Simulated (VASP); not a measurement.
# Re in VASP: further runs, part 2 of 2

VASP 6.6.1. The steps go on from the part before.

**4. Single point, PBE**

INCAR reads:

```
SYSTEM = Re
PREC     = Accurate       ! precision mode
ENCUT    = 520            ! plane-wave cutoff, eV
EDIFF    = 1E-6           ! SCF threshold, eV
ISMEAR   = -1             ! smearing method
SIGMA    = 0.05           ! smearing width, eV
LREAL    = .FALSE.        ! projectors in reciprocal space
LASPH    = .TRUE.         ! aspherical terms in the spheres
NELM     = 120            ! most SCF steps
ALGO     = Normal         ! electronic algorithm
ISIF     = 2              ! what is computed and relaxed
LWAVE    = .FALSE.        ! write WAVECAR
LCHARG   = .TRUE.         ! write CHGCAR
LDIPOL   = .TRUE.       
IDIPOL   = 3            
DIPOL    = 0.5 0.5 0.500
GGA      = PE             ! functional
LELF     = .TRUE.         ! ELF
LVHAR    = .TRUE.       
LVACPOTAV= .TRUE.       
NBANDS   = 22             ! bands
GGA_COMPAT= .FALSE.      
NELMDL   = -8
```

KPOINTS reads:

```
regular mesh
0
G
  14 14 1
  0 0 0
```

POSCAR reads:

```
Re
1.0
    2.7751003077      0.0000000000      0.0000000000
   -1.3875501538      2.4033073645      0.0000000000
    0.0000000000      0.0000000000     22.7256000000
Re
4
Direct
    0.8333333330      0.1666666670      0.3520268998
    0.1666666670      0.8333333330      0.4506756335
    0.8333333330      0.1666666670      0.5493243665
    0.1666666670      0.8333333330      0.6479731002
```

Potentials or basis: VASP PAW PBE potentials, release 64 (Re).

Run with:

```console
cat potpaw_PBE.64/Re/POTCAR > POTCAR
mpirun -np 1 vasp_std > vasp.out
```

OUTCAR:

```text
SYSTEM = Re
   PREC = Accurate
   ENCUT = 520
   EDIFF = 1E-6
   ISMEAR = -1
   LREAL = .FALSE.
   LASPH = .TRUE.
   NELM = 120
   ISIF = 2
   GGA = PE
   NELMDL = -8

 ion  position               nearest neighbor table
   1  0.833  0.167  0.352-   2 2.76   2 2.76   2 2.76
   2  0.167  0.833  0.451-   3 2.76   3 2.76   3 2.76   1 2.76   1 2.76   1 2.76
   3  0.833  0.167  0.549-   2 2.76   2 2.76   2 2.76   4 2.76   4 2.76   4 2.76
   4  0.167  0.833  0.648-   3 2.76   3 2.76   3 2.76

  LATTYP: Found a hexagonal cell.
 ALAT       =     2.7751003077
 C/A-ratio  =     8.1891093943

  Lattice vectors:

 A1 = (   2.7751003077,   0.0000000000,   0.0000000000)
 A2 = (  -1.3875501538,   2.4033073645,   0.0000000000)
 A3 = (   0.0000000000,   0.0000000000,  22.7256000000)

Analysis of symmetry for initial positions (statically):
=====================================================================
 Subroutine PRICEL returns:
 Original cell was already a primitive cell.

 Routine SETGRP: Setting up the symmetry group for a
 hexagonal supercell.

 Subroutine GETGRP returns: Found 12 space group operations
 (whereof  4 operations were pure point group operations)
 out of a pool of 24 trial point group operations.

The static configuration has the point symmetry C_2h.
 The point group associated with its full space group is D_3d.

Analysis of symmetry for dynamics (positions and initial velocities):
=====================================================================
 Subroutine PRICEL returns:
 Original cell was already a primitive cell.

 Routine SETGRP: Setting up the symmetry group for a
 hexagonal supercell.

 Subroutine GETGRP returns: Found 12 space group operations
 (whereof  4 operations were pure point group operations)
 out of a pool of 24 trial point group operations.

The dynamic configuration has the point symmetry C_2h.
 The point group associated with its full space group is D_3d.

 Subroutine INISYM returns: Found 12 space group operations
 (whereof  4 operations are pure point group operations),
 and found     1 'primitive' translations

----------------------------------------------------------------------------------------

                                     Primitive cell

  volume of cell :     151.5665

  direct lattice vectors                    reciprocal lattice vectors
     2.775100308  0.000000000  0.000000000     0.360347335  0.208046631  0.000000000
    -1.387550154  2.403307364  0.000000000     0.000000000  0.416093262  0.000000000
     0.000000000  0.000000000 22.725600000     0.000000000  0.000000000  0.044003239

  length of vectors
     2.775100308  2.775100308 22.725600000     0.416093262  0.416093262  0.044003239

  position of ions in fractional coordinates (direct lattice)
     0.833333333  0.166666667  0.352026900
     0.166666667  0.833333333  0.450675633
     0.833333333  0.166666667  0.549324367
     0.166666667  0.833333333  0.647973100

  ion indices of the primitive-cell ions
   primitive index   ion index
                 1           1
                 2           2
                 3           3
                 4           4

----------------------------------------------------------------------------------------
[... 28 lines left out ...]
  0.071429  0.000000  0.000000      6.000000
  0.142857  0.000000  0.000000      6.000000
  0.214286  0.000000  0.000000      6.000000
  0.285714  0.000000  0.000000      6.000000
  0.357143  0.000000  0.000000      6.000000
[... 16 lines left out ...]
  0.285714  0.285714  0.000000      6.000000
  0.357143  0.285714  0.000000      6.000000
   k-points           NKPTS =     24   k-points in BZ     NKDIM =     24   number of bands    NBANDS=     22
   number of dos      NEDOS =    301   number of ions     NIONS =      4
   total plane-waves  NPLWV = 103680
   dimension x,y,z NGX =    24 NGY =   24 NGZ =  180
   dimension x,y,z NGXF=    48 NGYF=   48 NGZF=  360
   ions per type =               4
   NGX,Y,Z   is equivalent  to a cutoff of  14.38, 14.38, 13.17 a.u.
   NGXF,Y,Z  is equivalent  to a cutoff of  28.76, 28.76, 26.34 a.u.
 SYSTEM =  Re
   PREC   = accura    normal or accurate (medium, high low for compatibility)
   ISTART =      0    job   : 0-new  1-cont  2-samecut
   ICHARG =      2    charge: 1-file 2-atom 10-const
   ISPIN  =      1    spin polarized calculation?
   LNONCOLLINEAR =      F non collinear calculations
   LSORBIT =      F    spin-orbit coupling
   LASPH  =      T    aspherical Exc in radial PAW
   ENCUT  =  520.0 eV  38.22 Ry    6.18 a.u.   5.16  5.16 42.25*2*pi/ulx,y,z
   NELM   =    120;   NELMIN=  2; NELMDL= -8     # of ELM steps
   EDIFF  = 0.1E-05   stopping-criterion for ELM
   LREAL  =      F    real-space projection
   EDIFFG = 0.1E-04   stopping-criterion for IOM
   NSW    =      0    number of steps for IOM
   IBRION =     -1    ionic relax: 0-MD 1-quasi-New 2-CG
   NFREE  =      0    steps in history (QN), initial steepest desc. (CG)
   ISIF   =      2    stress and relaxation
   ISYM   =      2    0-nonsym 1-usesym 2-fastsym
   POTIM  = 0.5000    time-step for ionic-motion
   TEBEG  =    0.0;   TEEND  =   0.0 temperature during run
   PSTRESS=    0.0 pullay stress
   NELECT =      28.0000    total number of electrons
   NUPDOWN=      -1.0000    fix difference up-down
   EMIN   =  10.00;   EMAX   =-10.00  energy-range for DOS
   EFERMI =   0.00;   METHOD = LEGACY
   ISMEAR =    -1;   SIGMA  =   0.05  broadening in eV -4-tet -1-fermi 0-gaus
   EFERMI_NEDOS =   21; number of points for ismear=-14 and -15
   IALGO  =     38    algorithm
   IMIX   =      4    mixing-type and parameters
     AMIX     =   0.40;   BMIX     =  1.00
     AMIX_MAG =   1.60;   BMIX_MAG =  1.00
  volume/ion in A,a.u.               =      37.89       255.71
  Fermi-wavevector in a.u.,A,eV,Ry     =   0.932380  1.761943 11.827992  0.869333
  Thomas-Fermi vector in A             =   2.058972
   LORBIT       =      0    0 simple, 1 ext, 2 COOP (PROOUT), +10 PAW based schemes
   GGA     = PE    functional components
   LHFCALC =     F    Hartree Fock is set to
   AEXX    =    0.0000 exact exchange contribution
   IVDW    =     0    specifies the selected vdW correction
   LEPSILON=     F    determine dielectric tensor
   LRPA    =     F    only Hartree local field effects (RPA)
 non-spin polarized calculation
  energy-cutoff  :      520.00
  volume of cell :      151.57
 maximum number of plane-waves:      4119
 NGX is ok and might be reduce to    24

 dipolmoment           0.000000      0.000000      0.000000 electrons x Angstroem

 number of electron      27.9999999 magnetization

 dipolmoment           0.000000      0.000000     -0.000000 electrons x Angstroem

 Free energy of the ion-electron system (eV)
  ---------------------------------------------------
  ext. energy  EPLUGINS =         0.00000000
  ---------------------------------------------------
  free energy    TOTEN  =       -47.34044045 eV

  energy without entropy =      -47.30490595  energy(sigma->0) =      -47.32267320

 E-fermi :   0.0577     XC(G=0):  -6.3609

 val. band max:        0.0159478652   @ k =   0.4286   0.1429   0.0000
 cond. band min:       0.0613275248   @ k =   0.1429   0.0714   0.0000
 fundamental gap:      0.0453796595
 Fermi energy:         0.0576846992

 k-point     1 :       0.0000    0.0000    0.0000
  band No.  band energies     occupation
      1      -9.1609      2.00000
      2      -7.7685      2.00000
      3      -6.5391      2.00000
      4      -6.3551      2.00000
      5      -2.0676      2.00000
      6      -1.8520      2.00000
[... 589 lines left out ...]
     21       6.9173      0.00000
     22       6.9203      0.00000

------------------------ aborting loop because EDIFF is reached ----------------------------------------

  FORCE on cell =-STRESS in cart. coord.  units (eV):
  Direction    XX          YY          ZZ          XY          YZ          ZX
  --------------------------------------------------------------------------------------
  -------------------------------------------------------------------------------------
  Total       -4.9739923     -4.9739923     -5.7196869     -0.0000000     -0.0000000      0.0000000
  in kB      -52.5790006    -52.5790005    -60.4615780     -0.0000000     -0.0000000      0.0000000
  external PRESSURE =     -55.2065264 kB  Pullay stress =       0.0000000 kB

 VOLUME and BASIS-vectors are now :
 -----------------------------------------------------------------------------
  energy-cutoff  :      520.00
  volume of cell :      151.57
      direct lattice vectors                 reciprocal lattice vectors
     2.775100308  0.000000000  0.000000000     0.360347335  0.208046631  0.000000000
    -1.387550154  2.403307364  0.000000000     0.000000000  0.416093262  0.000000000
     0.000000000  0.000000000 22.725600000     0.000000000  0.000000000  0.044003239

 POSITION                                       TOTAL-FORCE (eV/Angst)
 -----------------------------------------------------------------------------------
      2.08133      0.40055      8.00002         0.000000     -0.000000      1.371133
     -0.69378      2.00276     10.24187        -0.000000     -0.000000     -1.586767
      2.08133      0.40055     12.48373         0.000000     -0.000000      1.586767
     -0.69378      2.00276     14.72558        -0.000000      0.000000     -1.371133
 -----------------------------------------------------------------------------------
    total drift:                               -0.000000      0.000000     -0.000000

  FREE ENERGIE OF THE ION-ELECTRON SYSTEM (eV)
  ---------------------------------------------------
  free  energy   TOTEN  =       -47.3404404460 eV

  energy  without entropy=      -47.3049059541  energy(sigma->0) =      -47.32267320

 vacuum level on the upper side and lower side of the slab         5.108         5.108
```

Wall time 3.7 min (1 thread of Intel Xeon 8481C, shared host); peak memory 0.33 GiB.

Results:

| Property | Result |
| --- | --- |
| Free energy | -47.3404 eV |
| Largest force | 1.587 eV/Å |
| Band gap on the k mesh | zero (bands 14 and 15 overlap by 2.46 eV) |

Forces in eV/Å, atoms in the order of the input:
```
Re   0.000  0.000  1.371
Re   0.000  0.000 -1.587
Re   0.000  0.000  1.587
Re   0.000  0.000 -1.371
```

Caveat: spin-orbit coupling is left out, which moves the levels of the heavy elements.

**5. The runs side by side**

```csv
cell,gap on the mesh (eV),largest force (eV/Å)
"a = 2.775, b = 2.775, c = 22.726 Å, angles 90.0, 90.0, 120.0°, 4 atoms, atomic positions A",none,0.07
"a = 2.775, b = 2.775, c = 19.535 Å, angles 90.0, 90.0, 120.0°, 4 atoms, atomic positions A",none,0.07
"a = 2.775, b = 2.775, c = 22.726 Å, angles 90.0, 90.0, 120.0°, 4 atoms, atomic positions B",none,1.59
```

Alike in all rows: task single point; level PBE; potentials or basis VASP PAW PBE potentials, release 64 (Re); no spin polarisation; k mesh 14 × 14 × 1; cutoff (eV) 520; smearing fermi-dirac 0.05 eV.

Caveats: spin-orbit coupling is left out, which moves the levels of the heavy elements.

Total energies depend on the potentials used, so only differences within one code and one set of settings carry meaning.

The gap in the log of VASP goes by the Fermi energy; the results here count the filled bands.